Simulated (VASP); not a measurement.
# Rb3NaO2 (P6/mmm) in VASP: single point with PBE

Aim: the single point of Rb3NaO2 with PBE.

All numbers are computed with VASP 6.6.1; they aren't measurements. Logs are shortened: lines on timing, memory, paths and dates and some standing lists are left out, and cuts for length are marked.

### Step 1. The cell of the first run

It takes space group P6/mmm (No. 191, hexagonal). The conventional cell has a = 7.223 Å, b = 7.223 Å, c = 3.903 Å, α = 90.00°, β = 90.00°, γ = 120.00°. Within 4.2 Å of Rb (site symmetry mmm) lie 4 O at 2.86 Å and 6 Rb at 3.61 to 3.90 Å and 4 Na at 4.11 Å. Na (site symmetry 6/mmm) has 2 Na at 3.90 Å and 12 Rb at 4.11 Å and 6 O at 4.17 Å within 5.1 Å. Within 4.0 Å of O (site symmetry -6m2) lie 6 Rb at 2.86 Å and 2 O at 3.90 Å.

The cell was generated, and may not be a known phase.

### Step 2. Single point, PBE

Input file INCAR:

```
SYSTEM = Rb3NaO2
  PREC = Accurate
  ENCUT = 600
  EDIFF = 1E-6
  ISMEAR = 0
  SIGMA = 0.15
  LREAL = .FALSE.
  LASPH = .TRUE.
  NELM = 120
  ALGO = Normal
  ISIF = 2
  LWAVE = .FALSE.
  LCHARG = .TRUE.
  GGA = PE
  LELF = .TRUE.
  LVHAR = .TRUE.
  NBANDS = 32
  GGA_COMPAT = .FALSE.
```

Input file KPOINTS:

```
regular mesh
0
G
  2 2 3
  0 0 0
```

Input file POSCAR:

```
Rb3NaO2
1.0
    7.2234083181     -0.0000000031      0.0000000000
   -3.6117041564      6.2556551069      0.0000000000
    0.0000000000      0.0000000000      3.9032963969
Rb Na O
3 1 2
Direct
    0.5000000000      0.0000000000      0.5000000000
    0.5000000000      0.5000000000      0.5000000000
    0.0000000000      0.5000000000      0.5000000000
    0.0000000000      0.0000000000      0.0000000000
    0.3333333333      0.6666666667      0.0000000000
    0.6666666667      0.3333333333      0.0000000000
```

Potentials or basis: VASP PAW PBE potentials, release 64 (Rb_sv, Na_pv, O).

The run is started by

```
$ cat potpaw_PBE.64/Rb_sv/POTCAR potpaw_PBE.64/Na_pv/POTCAR potpaw_PBE.64/O/POTCAR > POTCAR
$ mpirun -np 1 vasp_std > vasp.out
```

OUTCAR:

```text
SYSTEM = Rb3NaO2
   PREC = Accurate
   ENCUT = 600
   EDIFF = 1E-6
   ISMEAR = 0
   LREAL = .FALSE.
   LASPH = .TRUE.
   NELM = 120
   ISIF = 2
   GGA = PE

 ion  position               nearest neighbor table
   1  0.500  0.000  0.500-   5 2.86   6 2.86   5 2.86   6 2.86   3 3.61   3 3.61   2 3.61   2 3.61
                             4 4.11   4 4.11   4 4.11   4 4.11   3 5.32   3 5.32   3 5.32   3 5.32
   2  0.500  0.500  0.500-   5 2.86   6 2.86   5 2.86   6 2.86   1 3.61   1 3.61   3 3.61   3 3.61
                             4 4.11   4 4.11   4 4.11   4 4.11   1 5.32   1 5.32   1 5.32   1 5.32
   3  0.000  0.500  0.500-   5 2.86   6 2.86   5 2.86   6 2.86   1 3.61   1 3.61   2 3.61   2 3.61
                             4 4.11   4 4.11   4 4.11   4 4.11   1 5.32   1 5.32   1 5.32   1 5.32
   4  0.000  0.000  0.000-   2 4.11   2 4.11   2 4.11   2 4.11   3 4.11   3 4.11   3 4.11   3 4.11
                             1 4.11   1 4.11   1 4.11   1 4.11
   5  0.333  0.667  0.000-   1 2.86   1 2.86   3 2.86   3 2.86   2 2.86   2 2.86
   6  0.667  0.333  0.000-   1 2.86   1 2.86   3 2.86   3 2.86   2 2.86   2 2.86

  LATTYP: Found a hexagonal cell.
 ALAT       =     7.2234083181
 C/A-ratio  =     0.5403676803

  Lattice vectors:

 A1 = (   7.2234083181,  -0.0000000031,   0.0000000000)
 A2 = (  -3.6117041564,   6.2556551069,   0.0000000000)
 A3 = (   0.0000000000,   0.0000000000,   3.9032963969)

Analysis of symmetry for initial positions (statically):
=====================================================================
 Subroutine PRICEL returns:
 Original cell was already a primitive cell.

 Routine SETGRP: Setting up the symmetry group for a
 hexagonal supercell.

 Subroutine GETGRP returns: Found 24 space group operations
 (whereof 24 operations were pure point group operations)
 out of a pool of 24 trial point group operations.

The static configuration has the point symmetry D_6h.

Analysis of symmetry for dynamics (positions and initial velocities):
=====================================================================
 Subroutine PRICEL returns:
 Original cell was already a primitive cell.

 Routine SETGRP: Setting up the symmetry group for a
 hexagonal supercell.

 Subroutine GETGRP returns: Found 24 space group operations
 (whereof 24 operations were pure point group operations)
 out of a pool of 24 trial point group operations.

The dynamic configuration has the point symmetry D_6h.

 Subroutine INISYM returns: Found 24 space group operations
 (whereof 24 operations are pure point group operations),
 and found     1 'primitive' translations

----------------------------------------------------------------------------------------

                                     Primitive cell

  volume of cell :     176.3788

  direct lattice vectors                    reciprocal lattice vectors
     7.223408318 -0.000000003  0.000000000     0.138438803  0.079927680  0.000000000
    -3.611704156  6.255655107  0.000000000     0.000000000  0.159855360  0.000000000
     0.000000000  0.000000000  3.903296397     0.000000000  0.000000000  0.256193714

  length of vectors
     7.223408318  7.223408318  3.903296397     0.159855360  0.159855360  0.256193714

  position of ions in fractional coordinates (direct lattice)
     0.500000000  0.000000000  0.500000000
     0.500000000  0.500000000  0.500000000
     1.000000000  0.500000000  0.500000000
     0.000000000  0.000000000  0.000000000
     0.333333333  0.666666667  0.000000000
     0.666666667  0.333333333  0.000000000

  ion indices of the primitive-cell ions
   primitive index   ion index
                 1           1
                 2           2
                 3           3
                 4           4
                 5           5
                 6           6

----------------------------------------------------------------------------------------

 KPOINTS: regular mesh

Automatic generation of k-mesh.
 Grid dimensions read from file:
 generate k-points for:    2    2    3

 Generating k-lattice:

  Cartesian coordinates                     Fractional coordinates (reciprocal lattice)
     0.069219401  0.039963840  0.000000000     0.500000000 -0.000000000  0.000000000
     0.000000000  0.079927680  0.000000000     0.000000000  0.500000000  0.000000000
     0.000000000  0.000000000  0.085397905     0.000000000  0.000000000  0.333333333

  Length of vectors
     0.079927680  0.079927680  0.085397905

  Shift w.r.t. Gamma in fractional coordinates (k-lattice)
     0.000000000  0.000000000  0.000000000

 Subroutine IBZKPT returns following result:
 ===========================================

 Found      4 irreducible k-points:

 Following reciprocal coordinates:
            Coordinates               Weight
  0.000000  0.000000  0.000000      1.000000
  0.500000  0.000000  0.000000      3.000000
  0.000000  0.000000  0.333333      2.000000
  0.500000  0.000000  0.333333      6.000000
   k-points           NKPTS =      4   k-points in BZ     NKDIM =      4   number of bands    NBANDS=     32
   number of dos      NEDOS =    301   number of ions     NIONS =      6
   total plane-waves  NPLWV = 115200
   dimension x,y,z NGX =    60 NGY =   60 NGZ =   32
   dimension x,y,z NGXF=   120 NGYF=  120 NGZF=   64
   ions per type =               3   1   2
   NGX,Y,Z   is equivalent  to a cutoff of  13.81, 13.81, 13.63 a.u.
   NGXF,Y,Z  is equivalent  to a cutoff of  27.62, 27.62, 27.26 a.u.
 SYSTEM =  Rb3NaO2
   PREC   = accura    normal or accurate (medium, high low for compatibility)
   ISTART =      0    job   : 0-new  1-cont  2-samecut
   ICHARG =      2    charge: 1-file 2-atom 10-const
   ISPIN  =      1    spin polarized calculation?
   LNONCOLLINEAR =      F non collinear calculations
   LSORBIT =      F    spin-orbit coupling
   LASPH  =      T    aspherical Exc in radial PAW
   ENCUT  =  600.0 eV  44.10 Ry    6.64 a.u.  14.43 14.43  7.80*2*pi/ulx,y,z
   NELM   =    120;   NELMIN=  2; NELMDL= -5     # of ELM steps
   EDIFF  = 0.1E-05   stopping-criterion for ELM
   LREAL  =      F    real-space projection
   EDIFFG = 0.1E-04   stopping-criterion for IOM
   NSW    =      0    number of steps for IOM
   IBRION =     -1    ionic relax: 0-MD 1-quasi-New 2-CG
   NFREE  =      0    steps in history (QN), initial steepest desc. (CG)
   ISIF   =      2    stress and relaxation
   ISYM   =      2    0-nonsym 1-usesym 2-fastsym
   POTIM  = 0.5000    time-step for ionic-motion
   TEBEG  =    0.0;   TEEND  =   0.0 temperature during run
   PSTRESS=    0.0 pullay stress
   NELECT =      46.0000    total number of electrons
   NUPDOWN=      -1.0000    fix difference up-down
   EMIN   =  10.00;   EMAX   =-10.00  energy-range for DOS
   EFERMI =   0.00;   METHOD = LEGACY
   ISMEAR =     0;   SIGMA  =   0.15  broadening in eV -4-tet -1-fermi 0-gaus
   EFERMI_NEDOS =   21; number of points for ismear=-14 and -15
   IALGO  =     38    algorithm
   IMIX   =      4    mixing-type and parameters
     AMIX     =   0.40;   BMIX     =  1.00
     AMIX_MAG =   1.60;   BMIX_MAG =  1.00
  volume/ion in A,a.u.               =      29.40       198.38
  Fermi-wavevector in a.u.,A,eV,Ry     =   1.045952  1.976564 14.884999  1.094017
  Thomas-Fermi vector in A             =   2.180770
   LORBIT       =      0    0 simple, 1 ext, 2 COOP (PROOUT), +10 PAW based schemes
   GGA     = PE    functional components
   LHFCALC =     F    Hartree Fock is set to
   AEXX    =    0.0000 exact exchange contribution
   IVDW    =     0    specifies the selected vdW correction
   LEPSILON=     F    determine dielectric tensor
   LRPA    =     F    only Hartree local field effects (RPA)
 non-spin polarized calculation
 Gauss-broadening in eV      SIGMA  =   0.15
  energy-cutoff  :      600.00
  volume of cell :      176.38
 maximum number of plane-waves:      5878
 NGX is ok and might be reduce to    60

 number of electron      45.9999994 magnetization

 Free energy of the ion-electron system (eV)
  ---------------------------------------------------
  ext. energy  EPLUGINS =         0.00000000
  ---------------------------------------------------
  free energy    TOTEN  =       -17.57538746 eV

  energy without entropy =      -17.46198971  energy(sigma->0) =      -17.51868859

 E-fermi :   0.1256     XC(G=0):  -7.5590

 val. band max:        0.1198810989   @ k =   0.5000   0.0000   0.0000
 cond. band min:       0.1525227631   @ k =   0.0000   0.0000   0.3333
 fundamental gap:      0.0326416642
 Fermi energy:         0.1255575574

 k-point     1 :       0.0000    0.0000    0.0000
  band No.  band energies     occupation
      1     -25.8487      2.00000
      2     -25.7127      2.00000
      3     -25.7127      2.00000
      4     -25.4664      2.00000
      5     -25.4586      2.00000
      6     -25.4586      2.00000
      7     -14.8428      2.00000
      8     -14.5955      2.00000
      9     -10.4964      2.00000
     10     -10.4964      2.00000
     11      -9.9946      2.00000
     12      -9.8813      2.00000
     13      -9.6562      2.00000
     14      -9.4434      2.00000
     15      -9.4434      2.00000
     16      -9.4018      2.00000
     17      -9.4018      2.00000
     18      -1.0269      2.00000
     19      -0.7129      2.00000
     20      -0.7129      2.00000
     21      -0.4443      2.00000
     22       0.0241      1.66097
     23       0.0241      1.66097
     24       0.2164      0.39184
     25       3.4392      0.00000
     26       3.4392      0.00000
     27       4.7468      0.00000
     28       4.7468      0.00000
     29       5.1225      0.00000
     30       5.3355      0.00000
     31       6.7807      0.00000
     32       6.7807      0.00000

 k-point     2 :       0.5000    0.0000    0.0000
  band No.  band energies     occupation
      1     -25.8045      2.00000
      2     -25.7589      2.00000
      3     -25.7130      2.00000
      4     -25.4664      2.00000
      5     -25.4584      2.00000
      6     -25.4582      2.00000
      7     -14.7563      2.00000
      8     -14.6736      2.00000
      9     -10.4604      2.00000
     10     -10.2391      2.00000
     11     -10.1177      2.00000
     12      -9.7995      2.00000
     13      -9.6952      2.00000
     14      -9.5872      2.00000
     15      -9.5166      2.00000
     16      -9.4538      2.00000
     17      -9.4438      2.00000
     18      -0.9026      2.00000
     19      -0.6996      2.00000
     20      -0.3255      1.99998
     21      -0.2274      1.99912
     22      -0.0072      1.78928
     23       0.0311      1.62692
     24       0.1199      1.04268
     25       1.8542      0.00000
     26       2.9516      0.00000
     27       5.2004      0.00000
     28       5.7413      0.00000
     29       6.1637      0.00000
     30       6.9015      0.00000
     31       7.0588      0.00000
     32       7.0860      0.00000

 k-point     3 :       0.0000    0.0000    0.3333
  band No.  band energies     occupation
      1     -25.8144      2.00000
      2     -25.6867      2.00000
      3     -25.6867      2.00000
      4     -25.4748      2.00000
      5     -25.4578      2.00000
      6     -25.4578      2.00000
      7     -14.7453      2.00000
      8     -14.6710      2.00000
      9     -10.4232      2.00000
     10     -10.4232      2.00000
     11     -10.3962      2.00000
     12      -9.8514      2.00000
     13      -9.8514      2.00000
     14      -9.8459      2.00000
     15      -9.6808      2.00000
     16      -9.3463      2.00000
     17      -9.3463      2.00000
     18      -0.7621      2.00000
     19      -0.4148      2.00000
     20      -0.4148      2.00000
     21      -0.1271      1.98280
     22      -0.1271      1.98280
     23       0.0519      1.51236
     24       0.1525      0.79932
     25       3.4871      0.00000
     26       3.7217      0.00000
     27       3.7217      0.00000
     28       5.1300      0.00000
     29       5.1300      0.00000
     30       6.0841      0.00000
     31       6.0841      0.00000
     32       6.7775      0.00000

 k-point     4 :       0.5000    0.0000    0.3333
  band No.  band energies     occupation
      1     -25.7724      2.00000
      2     -25.7300      2.00000
      3     -25.6869      2.00000
      4     -25.4749      2.00000
      5     -25.4578      2.00000
      6     -25.4577      2.00000
      7     -14.7180      2.00000
      8     -14.6932      2.00000
      9     -10.4312      2.00000
     10     -10.1846      2.00000
     11     -10.0643      2.00000
     12     -10.0590      2.00000
     13      -9.8862      2.00000
     14      -9.8515      2.00000
     15      -9.7541      2.00000
     16      -9.6444      2.00000
     17      -9.3940      2.00000
     18      -0.5852      2.00000
     19      -0.5830      2.00000
     20      -0.2978      1.99993
     21      -0.2269      1.99911
     22      -0.0366      1.87366
     23      -0.0285      1.85358
     24       0.7827      0.00000
     25       2.8028      0.00000
     26       3.3841      0.00000
     27       3.5947      0.00000
     28       5.5700      0.00000
     29       5.6419      0.00000
     30       6.1098      0.00000
     31       6.2438      0.00000
     32       6.6267      0.00000

------------------------ aborting loop because EDIFF is reached ----------------------------------------

  FORCE on cell =-STRESS in cart. coord.  units (eV):
  Direction    XX          YY          ZZ          XY          YZ          ZX
  --------------------------------------------------------------------------------------
  -------------------------------------------------------------------------------------
  Total        0.7829832      0.7829832     -0.0379977     -0.0000000     -0.0000000      0.0000000
  in kB        7.1124059      7.1124059     -0.3451605     -0.0000000     -0.0000000      0.0000000
  external PRESSURE =       4.6265505 kB  Pullay stress =       0.0000000 kB

 VOLUME and BASIS-vectors are now :
 -----------------------------------------------------------------------------
  energy-cutoff  :      600.00
  volume of cell :      176.38
      direct lattice vectors                 reciprocal lattice vectors
     7.223408318 -0.000000003  0.000000000     0.138438803  0.079927680  0.000000000
    -3.611704156  6.255655107  0.000000000     0.000000000  0.159855360  0.000000000
     0.000000000  0.000000000  3.903296397     0.000000000  0.000000000  0.256193714

 POSITION                                       TOTAL-FORCE (eV/Angst)
 -----------------------------------------------------------------------------------
      3.61170     -0.00000      1.95165        -0.000000     -0.000000      0.000000
      1.80585      3.12783      1.95165        -0.000000     -0.000000      0.000000
     -1.80585      3.12783      1.95165        -0.000000     -0.000000      0.000000
      0.00000      0.00000      0.00000        -0.000000     -0.000000      0.000000
      0.00000      4.17044      0.00000         0.000000     -0.000000      0.000000
      3.61170      2.08522      0.00000        -0.000000      0.000000      0.000000
 -----------------------------------------------------------------------------------
    total drift:                                0.000000      0.000000     -0.000000

  FREE ENERGIE OF THE ION-ELECTRON SYSTEM (eV)
  ---------------------------------------------------
  free  energy   TOTEN  =       -17.5753874629 eV

  energy  without entropy=      -17.4619897104  energy(sigma->0) =      -17.51868859
```

Run time: 46 s. Hardware: 1 thread of Intel Xeon (Emerald Rapids), shared host; peak memory 0.33 GiB.

Results:

* Free energy: -17.5754 eV
* Pressure: 0.5 GPa
* Band gap on the k mesh: 0.07 eV (least direct gap 0.09 eV)

Stress tensor (GPa, compression positive):
```
 0.71  0.00  0.00
 0.00  0.71  0.00
 0.00  0.00 -0.03
```

Caveat: the k points lie up to 0.54 Å⁻¹ apart; the smearing spreads over this small gap; semilocal functionals underestimate gaps, and a narrow one can read as zero. A k mesh can miss the band edges.

The gap in the log of VASP goes by the Fermi energy; the results here count the filled bands.